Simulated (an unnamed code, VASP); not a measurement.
P: VASP beside the unnamed code

File INCAR:

```
SYSTEM = P
  PREC = Accurate
  ENCUT = 520
  EDIFF = 1E-6
  ISMEAR = 0
  SIGMA = 0.05
  LREAL = .False.
  LASPH = .True.
  NELM = 80
  ALGO = Normal
  ISIF = 2
  LWAVE = .False.
  LCHARG = .False.
  GGA = PS
  NBANDS = 18
```

The input KPOINTS:

```
regular mesh
0
Gamma
  8 1 6
  0 0 0
```

File POSCAR:

```
P
1.0
    3.1195413340      0.0000000000      0.0000000000
    0.0000000000     33.1141794405      0.0000000000
    0.0000000000      0.0000000000      4.5162825922
P
4
Direct
    0.0000000000      0.9702614300      0.5921507200
    0.0000000000      0.0297385700      0.4078492800
    0.5000000000      0.0297385700      0.0921507200
    0.5000000000      0.9702614300      0.9078492800
```

Input for the unnamed code:

```yaml
crystal:
  lattice:
    - [3.119541334, 0.0, 0.0]
    - [0.0, 33.1141794405, 0.0]
    - [0.0, 0.0, 4.5162825922]
  atoms:
    - { symbol: P, position: [0.0, 0.97026143, 0.59215072] }
    - { symbol: P, position: [0.0, 0.02973857, 0.40784928] }
    - { symbol: P, position: [0.5, 0.02973857, 0.09215072] }
    - { symbol: P, position: [0.5, 0.97026143, 0.90784928] }
basis:
  ecutwfc: 420
kpoints:
  mp_grid: { grid: [8, 1, 6] }
hamiltonian:
  xc: pbesol
scf:
  occupations: { method: gaussian, width: 0.05 }
output:
  forces: true
  stress: true
  eigenvalues: true
```

Change from the starting cell: strain -0.050 along x and y, -0.025 along z, atoms carried along.

Alike in both runs: task single point; functional PBEsol; k mesh 8 × 1 × 6; occupations gaussian, width 0.05 eV; no spin polarisation.

|  | VASP | unnamed code |
| --- | --- | --- |
| version | VASP 6.6.1 | unnamed code |
| potentials or method | VASP PAW PBE potentials, release 64 (P) | scalar-relativistic, plane waves, PAW |
| plane-wave cutoff (eV) | 520 | 420 |
| valence electrons in the cell | 20 | 20 |

VASP gave:

```
gap on the k mesh at the Fermi level (eV) : 0.88
least direct gap on the mesh (eV)         : 0.97
rms of the force components (eV/Å)        : 0.848
```

Task: Which values does the unnamed code return?

Result: gap on the k mesh at the Fermi level (eV): 0.86; least direct gap on the mesh (eV): 0.96; rms of the force components (eV/Å): 0.863.

VASP's potentials were made for PBE, not for PBEsol. Atom by atom the forces differ by 0.014 eV/Å (rms over components).

Cost of the runs:

|  | VASP | unnamed code |
| --- | --- | --- |
| wall time | not given | 13 s |
| run on | 1 core | 1 thread |
| processor | Intel Xeon Platinum 8259CL (Skylake/Cascade Lake) | Intel Xeon at 2.7 GHz |
| launch command | `mpirun -np 1 vasp_std > vasp.out` | `dft run input.yaml --threads 1 --pin off --max-ram 2560MiB --backend cpu --events-out ev --progress --plain --runs-dir out` |

Each run was timed once on a host shared with other jobs, which can slow it. A run may also have computed things that aren't shown. The unnamed code was a development build. These times show the scale of the cost.
